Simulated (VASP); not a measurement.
# Be3CdO4 (Pmmm) in VASP: further runs

Runs on Be3CdO4. Level: PBE. Tasks: single point.

Everything below comes from runs of VASP 6.6.1. Logs are shortened: lines on timing, memory, paths and dates and some standing lists are left out, and cuts for length are marked.

## (1) The cell of the first run

It takes space group Pmmm (No. 47, orthorhombic). The conventional cell has a = 2.497 Å, b = 2.641 Å, c = 10.507 Å, α = 90.00°, β = 90.00°, γ = 90.00°. Within 2.8 Å of Be (site symmetry mmm) lie 8 O at 2.15 Å and 8 Be at 2.50 to 2.73 Å. Within 2.3 Å of Be (site symmetry mm2) lie 6 O at 1.76 to 1.98 Å. Within 2.8 Å of Cd (site symmetry mmm) lie 2 O at 2.08 Å and 4 Cd at 2.50 to 2.64 Å. O (site symmetry mm2) has 6 Be at 1.76 to 2.15 Å and 1 O at 2.29 Å within 2.3 Å. Within 2.7 Å of O (site symmetry mm2) lie 4 Be at 1.98 Å and 1 Cd at 2.08 Å and 6 O at 2.42 to 2.64 Å.

The cell was generated, and may not be a known phase.

## (2) Single point, PBE

Contents of INCAR:

```
SYSTEM = Be3CdO4
PREC     = Accurate       ! precision mode
ENCUT    = 700            ! plane-wave cutoff, eV
EDIFF    = 1E-6           ! SCF threshold, eV
ISMEAR   = 0              ! smearing method
SIGMA    = 0.15           ! smearing width, eV
LREAL    = .False.        ! projectors in reciprocal space
LASPH    = .True.         ! aspherical terms in the spheres
NELM     = 120            ! most SCF steps
ALGO     = Normal         ! electronic algorithm
ISIF     = 2              ! what is computed and relaxed
LWAVE    = .False.        ! write WAVECAR
LCHARG   = .False.        ! write CHGCAR
GGA      = PE             ! functional
NBANDS   = 35             ! bands
GGA_COMPAT= .False.
```

Contents of KPOINTS:

```
regular mesh
0
Gamma
  4 4 2
  0 0 0
```

Contents of POSCAR:

```
Be3CdO4
1.0
    2.6409087730      0.0000000000      0.0000000000
    0.0000000000      2.4965255276      0.0000000000
    0.0000000000      0.0000000000     10.5065865677
Be Cd O
3 1 4
Direct
    0.5000000000      0.0000000000      0.0000000000
    0.0000000000      0.0000000000      0.2269374767
    0.0000000000      0.0000000000      0.7730625233
    0.5000000000      0.5000000000      0.5000000000
    0.0000000000      0.5000000000      0.1092044970
    0.0000000000      0.5000000000      0.8907955030
    0.5000000000      0.5000000000      0.3021715366
    0.5000000000      0.5000000000      0.6978284634
```

Potentials or basis: VASP PAW PBE potentials, release 64 (Be, Cd_sv_GW, O).

Launch:

```sh
> cat potpaw_PBE.64/Be/POTCAR potpaw_PBE.64/Cd_sv_GW/POTCAR potpaw_PBE.64/O/POTCAR > POTCAR
> mpirun -np 1 vasp_std > vasp.out
```

OUTCAR:

```text
SYSTEM = Be3CdO4
   PREC = Accurate
   ENCUT = 700
   EDIFF = 1E-6
   ISMEAR = 0
   LREAL = .False.
   LASPH = .True.
   NELM = 120
   ISIF = 2
   GGA = PE

 ion  position               nearest neighbor table
   1  0.500  0.000  0.000-   5 2.15   6 2.15   5 2.15   6 2.15   5 2.15   6 2.15   5 2.15   6 2.15

   2  0.000  0.000  0.227-   5 1.76   5 1.76   7 1.98   7 1.98   7 1.98   7 1.98
   3  0.000  0.000  0.773-   6 1.76   6 1.76   8 1.98   8 1.98   8 1.98   8 1.98
   4  0.500  0.500  0.500-   7 2.08   8 2.08
   5  0.000  0.500  0.109-   2 1.76   2 1.76   1 2.15   1 2.15   1 2.15   1 2.15
   6  0.000  0.500  0.891-   3 1.76   3 1.76   1 2.15   1 2.15   1 2.15   1 2.15
   7  0.500  0.500  0.302-   2 1.98   2 1.98   2 1.98   2 1.98   4 2.08
   8  0.500  0.500  0.698-   3 1.98   3 1.98   3 1.98   3 1.98   4 2.08

  LATTYP: Found a simple orthorhombic cell.
 ALAT       =     2.4965255276
 B/A-ratio  =     1.0578336748
 C/A-ratio  =     4.2084835310

  Lattice vectors:

 A1 = (   0.0000000000,  -2.4965255276,   0.0000000000)
 A2 = (   2.6409087730,   0.0000000000,   0.0000000000)
 A3 = (   0.0000000000,   0.0000000000,  10.5065865677)

Analysis of symmetry for initial positions (statically):
=====================================================================
 Subroutine PRICEL returns:
 Original cell was already a primitive cell.

 Routine SETGRP: Setting up the symmetry group for a
 simple orthorhombic supercell.

 Subroutine GETGRP returns: Found  8 space group operations
 (whereof  8 operations were pure point group operations)
 out of a pool of  8 trial point group operations.

The static configuration has the point symmetry D_2h.

Analysis of symmetry for dynamics (positions and initial velocities):
=====================================================================
 Subroutine PRICEL returns:
 Original cell was already a primitive cell.

 Routine SETGRP: Setting up the symmetry group for a
 simple orthorhombic supercell.

 Subroutine GETGRP returns: Found  8 space group operations
 (whereof  8 operations were pure point group operations)
 out of a pool of  8 trial point group operations.

The dynamic configuration has the point symmetry D_2h.

 Subroutine INISYM returns: Found  8 space group operations
 (whereof  8 operations are pure point group operations),
 and found     1 'primitive' translations

----------------------------------------------------------------------------------------

                                     Primitive cell

  volume of cell :      69.2709

  direct lattice vectors                    reciprocal lattice vectors
     2.640908773  0.000000000  0.000000000     0.378657533  0.000000000  0.000000000
     0.000000000  2.496525528  0.000000000     0.000000000  0.400556689  0.000000000
     0.000000000  0.000000000 10.506586568     0.000000000  0.000000000  0.095178391

  length of vectors
     2.640908773  2.496525528 10.506586568     0.378657533  0.400556689  0.095178391

  position of ions in fractional coordinates (direct lattice)
     0.500000000  0.000000000  0.000000000
     0.000000000  0.000000000  0.226937477
     0.000000000  0.000000000  0.773062523
     0.500000000  0.500000000  0.500000000
     0.000000000  0.500000000  0.109204497
     0.000000000  0.500000000  0.890795503
     0.500000000  0.500000000  0.302171537
     0.500000000  0.500000000  0.697828463

  ion indices of the primitive-cell ions
   primitive index   ion index
                 1           1
                 2           2
                 3           3
                 4           4
                 5           5
                 6           6
                 7           7
                 8           8

----------------------------------------------------------------------------------------

 KPOINTS: regular mesh

Automatic generation of k-mesh.
 Grid dimensions read from file:
 generate k-points for:    4    4    2

 Generating k-lattice:

  Cartesian coordinates                     Fractional coordinates (reciprocal lattice)
     0.094664383  0.000000000  0.000000000     0.250000000  0.000000000  0.000000000
     0.000000000  0.100139172  0.000000000     0.000000000  0.250000000  0.000000000
     0.000000000  0.000000000  0.047589195     0.000000000  0.000000000  0.500000000

  Length of vectors
     0.094664383  0.100139172  0.047589195

  Shift w.r.t. Gamma in fractional coordinates (k-lattice)
     0.000000000  0.000000000  0.000000000

 Subroutine IBZKPT returns following result:
 ===========================================

 Found     18 irreducible k-points:

 Following reciprocal coordinates:
            Coordinates               Weight
  0.000000  0.000000  0.000000      1.000000
  0.250000  0.000000  0.000000      2.000000
  0.500000  0.000000  0.000000      1.000000
  0.000000  0.250000  0.000000      2.000000
  0.250000  0.250000  0.000000      4.000000
  0.500000  0.250000  0.000000      2.000000
[... 10 lines left out ...]
  0.250000  0.500000  0.500000      2.000000
  0.500000  0.500000  0.500000      1.000000
   k-points           NKPTS =     18   k-points in BZ     NKDIM =     18   number of bands    NBANDS=     35
   number of dos      NEDOS =    301   number of ions     NIONS =      8
   total plane-waves  NPLWV =  55296
   dimension x,y,z NGX =    24 NGY =   24 NGZ =   96
   dimension x,y,z NGXF=    48 NGYF=   48 NGZF=  192
   ions per type =               3   1   4
   NGX,Y,Z   is equivalent  to a cutoff of  15.11, 15.98, 15.19 a.u.
   NGXF,Y,Z  is equivalent  to a cutoff of  30.22, 31.96, 30.38 a.u.
 SYSTEM =  Be3CdO4
   PREC   = accura    normal or accurate (medium, high low for compatibility)
   ISTART =      0    job   : 0-new  1-cont  2-samecut
   ICHARG =      2    charge: 1-file 2-atom 10-const
   ISPIN  =      1    spin polarized calculation?
   LNONCOLLINEAR =      F non collinear calculations
   LSORBIT =      F    spin-orbit coupling
   LASPH  =      T    aspherical Exc in radial PAW
   ENCUT  =  700.0 eV  51.45 Ry    7.17 a.u.   5.70  5.39 22.67*2*pi/ulx,y,z
   NELM   =    120;   NELMIN=  2; NELMDL= -5     # of ELM steps
   EDIFF  = 0.1E-05   stopping-criterion for ELM
   LREAL  =      F    real-space projection
   EDIFFG = 0.1E-04   stopping-criterion for IOM
   NSW    =      0    number of steps for IOM
   IBRION =     -1    ionic relax: 0-MD 1-quasi-New 2-CG
   NFREE  =      0    steps in history (QN), initial steepest desc. (CG)
   ISIF   =      2    stress and relaxation
   ISYM   =      2    0-nonsym 1-usesym 2-fastsym
   POTIM  = 0.5000    time-step for ionic-motion
   TEBEG  =    0.0;   TEEND  =   0.0 temperature during run
   PSTRESS=    0.0 pullay stress
   NELECT =      50.0000    total number of electrons
   NUPDOWN=      -1.0000    fix difference up-down
   EMIN   =  10.00;   EMAX   =-10.00  energy-range for DOS
   EFERMI =   0.00;   METHOD = LEGACY
   ISMEAR =     0;   SIGMA  =   0.15  broadening in eV -4-tet -1-fermi 0-gaus
   EFERMI_NEDOS =   21; number of points for ismear=-14 and -15
   IALGO  =     38    algorithm
   IMIX   =      4    mixing-type and parameters
     AMIX     =   0.40;   BMIX     =  1.00
     AMIX_MAG =   1.60;   BMIX_MAG =  1.00
  volume/ion in A,a.u.               =       8.66        58.43
  Fermi-wavevector in a.u.,A,eV,Ry     =   1.468524  2.775109 29.341831  2.156564
  Thomas-Fermi vector in A             =   2.584012
   LORBIT       =      0    0 simple, 1 ext, 2 COOP (PROOUT), +10 PAW based schemes
   GGA     = PE    functional components
   LHFCALC =     F    Hartree Fock is set to
   AEXX    =    0.0000 exact exchange contribution
   IVDW    =     0    specifies the selected vdW correction
   LEPSILON=     F    determine dielectric tensor
   LRPA    =     F    only Hartree local field effects (RPA)
 non-spin polarized calculation
 Gauss-broadening in eV      SIGMA  =   0.15
  energy-cutoff  :      700.00
  volume of cell :       69.27
 maximum number of plane-waves:      2940
 NGX is ok and might be reduce to    24

 number of electron      50.0000016 magnetization

 Free energy of the ion-electron system (eV)
  ---------------------------------------------------
  ext. energy  EPLUGINS =         0.00000000
  ---------------------------------------------------
  free energy    TOTEN  =       -40.74334816 eV

  energy without entropy =      -40.72094297  energy(sigma->0) =      -40.73214557

 E-fermi :   5.7197     XC(G=0): -11.5795

 val. band max:        5.6768300144   @ k =   0.2500   0.5000   0.5000
 cond. band min:       5.8836883494   @ k =   0.0000   0.5000   0.5000
 fundamental gap:      0.2068583351
 Fermi energy:         5.7197204113

 k-point     1 :       0.0000    0.0000    0.0000
  band No.  band energies     occupation
      1     -97.6486      2.00000
      2     -58.6768      2.00000
      3     -58.6606      2.00000
      4     -58.5211      2.00000
      5     -13.8938      2.00000
      6     -13.4267      2.00000
[... 27 lines left out ...]
     34      18.6206      0.00000
     35      18.9053      0.00000

 k-point     2 :       0.2500    0.0000    0.0000
  band No.  band energies     occupation
      1     -97.6422      2.00000
      2     -58.7555      2.00000
      3     -58.6548      2.00000
      4     -58.5143      2.00000
      5     -13.3363      2.00000
      6     -12.8739      2.00000
[... 27 lines left out ...]
     34      16.5363      0.00000
     35      17.3330      0.00000

 k-point     3 :       0.5000    0.0000    0.0000
  band No.  band energies     occupation
      1     -97.6357      2.00000
      2     -58.8336      2.00000
      3     -58.6490      2.00000
      4     -58.5074      2.00000
      5     -12.4296      2.00000
      6     -12.2765      2.00000
[... 27 lines left out ...]
     34      17.5079      0.00000
     35      17.6828      0.00000

 k-point     4 :       0.0000    0.2500    0.0000
  band No.  band energies     occupation
      1     -97.6345      2.00000
      2     -58.8077      2.00000
      3     -58.6645      2.00000
      4     -58.5076      2.00000
      5     -13.3100      2.00000
      6     -12.8707      2.00000
[... 27 lines left out ...]
     34      16.5474      0.00000
     35      17.4349      0.00000

 k-point     5 :       0.2500    0.2500    0.0000
  band No.  band energies     occupation
      1     -97.6282      2.00000
      2     -58.8010      2.00000
      3     -58.7420      2.00000
      4     -58.5009      2.00000
      5     -12.7604      2.00000
      6     -12.3280      2.00000
[... 410 lines left out ...]
 k-point    16 :       0.0000    0.5000    0.5000
  band No.  band energies     occupation
      1     -97.6204      2.00000
      2     -58.9530      2.00000
      3     -58.6522      2.00000
      4     -58.4942      2.00000
      5     -12.5163      2.00000
      6     -12.3354      2.00000
[... 27 lines left out ...]
     34      16.3822      0.00000
     35      16.6414      0.00000

 k-point    17 :       0.2500    0.5000    0.5000
  band No.  band energies     occupation
      1     -97.6141      2.00000
      2     -58.9452      2.00000
      3     -58.7286      2.00000
      4     -58.4876      2.00000
      5     -11.9759      2.00000
      6     -11.8268      2.00000
[... 27 lines left out ...]
     34      16.5159      0.00000
     35      16.8865      0.00000

 k-point    18 :       0.5000    0.5000    0.5000
  band No.  band energies     occupation
      1     -97.6077      2.00000
      2     -58.9375      2.00000
      3     -58.8045      2.00000
      4     -58.4811      2.00000
      5     -11.1316      2.00000
      6     -11.1118      2.00000
[... 27 lines left out ...]
     34      15.8660      0.00000
     35      17.0191      0.00000

------------------------ aborting loop because EDIFF is reached ----------------------------------------

  FORCE on cell =-STRESS in cart. coord.  units (eV):
  Direction    XX          YY          ZZ          XY          YZ          ZX
  --------------------------------------------------------------------------------------
  -------------------------------------------------------------------------------------
  Total       -0.1938021      0.0837719      0.1608803     -0.0000000      0.0000000      0.0000000
  in kB       -4.4824774      1.9375711      3.7210232     -0.0000000      0.0000000      0.0000000
  external PRESSURE =       0.3920390 kB  Pullay stress =       0.0000000 kB

 VOLUME and BASIS-vectors are now :
 -----------------------------------------------------------------------------
  energy-cutoff  :      700.00
  volume of cell :       69.27
      direct lattice vectors                 reciprocal lattice vectors
     2.640908773  0.000000000  0.000000000     0.378657533  0.000000000  0.000000000
     0.000000000  2.496525528  0.000000000     0.000000000  0.400556689  0.000000000
     0.000000000  0.000000000 10.506586568     0.000000000  0.000000000  0.095178391

 POSITION                                       TOTAL-FORCE (eV/Angst)
 -----------------------------------------------------------------------------------
      1.32045      0.00000      0.00000         0.000000      0.000000      0.000000
      0.00000      0.00000      2.38434         0.000000     -0.000000     -0.023604
      0.00000      0.00000      8.12225         0.000000      0.000000      0.023604
      1.32045      1.24826      5.25329         0.000000      0.000000      0.000000
      0.00000      1.24826      1.14737         0.000000      0.000000      0.000727
      0.00000      1.24826      9.35922        -0.000000      0.000000     -0.000727
      1.32045      1.24826      3.17479         0.000000      0.000000     -0.022248
      1.32045      1.24826      7.33180         0.000000      0.000000      0.022248
 -----------------------------------------------------------------------------------
    total drift:                                0.000000     -0.000000     -0.000000

  FREE ENERGIE OF THE ION-ELECTRON SYSTEM (eV)
  ---------------------------------------------------
  free  energy   TOTEN  =       -40.7433481643 eV

  energy  without entropy=      -40.7209429670  energy(sigma->0) =      -40.73214557
```

Wall time 91 s (1 thread of Intel Xeon Platinum 8259CL at 2.50GHz (Skylake/Cascade Lake), shared host); peak memory 0.27 GiB.

Results:

| Item | Value |
| --- | --- |
| Free energy | -40.7433 eV |
| Pressure | 0.0 GPa |
| Largest force | 0.024 eV/Å |
| Band gap on the k mesh | zero (bands 25 and 26 overlap by 0.13 eV) |

Forces on the atoms (eV/Å):
```
Be   0.000  0.000  0.000
Be   0.000  0.000 -0.024
Be   0.000  0.000  0.024
Cd   0.000  0.000  0.000
O    0.000  0.000  0.001
O    0.000  0.000 -0.001
O    0.000  0.000 -0.022
O    0.000  0.000  0.022
```

Caveat: the k points lie up to 0.63 Å⁻¹ apart; semilocal functionals underestimate gaps, and a narrow one can read as zero.

(Part 1 of 2 ends here.)

The gap in the log of VASP goes by the Fermi energy; the results here count the filled bands.